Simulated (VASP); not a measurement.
Here is a VASP 6.6.1 calculation.

File POSCAR:

```
V
1.0
   -1.4983961038      1.4983961038      1.4983961038
    1.4983961038     -1.4983961038      1.4983961038
    1.4983961038      1.4983961038     -1.4983961038
V
1
Direct
    0.0000000000      0.0000000000      0.0000000000
```

INCAR.step1

```
PREC = Accurate
ENCUT = 520
EDIFF = 1E-6
ISMEAR = 0
SIGMA = 0.05
LREAL = F
LASPH = T
NELM = 150
ALGO = Fast
ISIF = 2
LWAVE = F
LCHARG = T
ISPIN = 2
MAGMOM = 0.05
LMAXMIX = 4
GGA = PE
NBANDS = 16
```

File KPOINTS.step1:

```
Automatic mesh
0
Gamma
  20 20 20
```

The input INCAR.step2:

```
PREC = Accurate
ENCUT = 520
EDIFF = 1E-6
ISMEAR = -5
SIGMA = 0.05
LREAL = F
LASPH = T
NELM = 150
ALGO = Fast
ISIF = 2
LWAVE = F
LCHARG = F
ISPIN = 2
MAGMOM = 0.05
LORBIT = 11
LMAXMIX = 4
GGA = PE
NEDOS = 2001
ICHARG = 11
```

The input KPOINTS.step2:

```
Automatic mesh
0
Gamma
  30 30 30
```

Potentials or basis: VASP PAW PBE potentials, release 64 (V_sv).

Launch:

```console
$ cat potpaw_PBE.64/V_sv/POTCAR > POTCAR
$ cp INCAR.step1 INCAR
$ cp KPOINTS.step1 KPOINTS
$ mpirun -np 1 vasp_std > vasp.out
$ cp INCAR.step2 INCAR
$ cp KPOINTS.step2 KPOINTS
$ mpirun -np 1 vasp_std > vasp.out
```

(1) Estimate the net moment.

## Answers

(1) 0.00 μB per cell.

Timing: the VASP run behind this needed 88 s (wall time) on one MPI rank of Intel Xeon 6975P-C (Granite Rapids). The host was shared, so the time is rough.
